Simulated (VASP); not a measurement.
A run of VASP 6.6.1:

File INCAR:

```
PREC     = Accurate       # precision mode
ENCUT    = 520            # plane-wave cutoff, eV
EDIFF    = 1E-6           # SCF threshold, eV
ISMEAR   = -1             # smearing method
SIGMA    = 0.01           # smearing width, eV
LREAL    = Auto         
LASPH    = T              # aspherical terms in the spheres
NELM     = 100            # most SCF steps
ALGO     = Normal         # electronic algorithm
ISIF     = 2              # what is computed and relaxed
LWAVE    = F              # write WAVECAR
LCHARG   = F              # write CHGCAR
GGA      = PE             # functional
NELECT   = 866.0        
NBANDS   = 530            # bands
LUSENCCL = F
```

File KPOINTS:

```
regular mesh
0
Gamma
  1 1 1
```

File POSCAR:

```
LiAl72O108
1.0
   -7.2118252900     12.4912478100      0.0000000000
  -14.4236505700      0.0000000000      0.0000000000
   -4.8078835200      2.7758328500      8.7484141900
Al O Li
72 108 1
Direct
    0.1184719279      0.1166104516      0.4714926512
    0.0496887839      0.0490454182      0.2779576901
    0.2821650196      0.2839590516      0.2237706123
    0.2158095578      0.2160820844      0.0286185581
    0.1183097349      0.1169782081      0.9718376171
    0.0496537341      0.0485650065      0.7784369661
[... 173 lines left out ...]
    0.9157702883      0.8154561503      0.8754386605
    0.5701217908      0.4048016866     -0.1892547568
```

Potentials or basis: VASP PAW PBE potentials, release 64 (Al, O, Li_sv).

Launch:

```console
$ cat potpaw_PBE.64/Al/POTCAR potpaw_PBE.64/O/POTCAR potpaw_PBE.64/Li_sv/POTCAR > POTCAR
$ mpirun -np 1 vasp_gam > vasp.out
```

Hardware: 1 × NVIDIA H100 80GB with 1 thread of AMD EPYC 7R13 Processor (Zen 3), with other jobs on the host.

Estimate the wall time of this run.

It took 4.1 min on 1 × NVIDIA H100 80GB with 1 thread of AMD EPYC 7R13 Processor (Zen 3) (shared host), peak memory 2.2 GiB. Counts: scf iterations 17, k points 1.
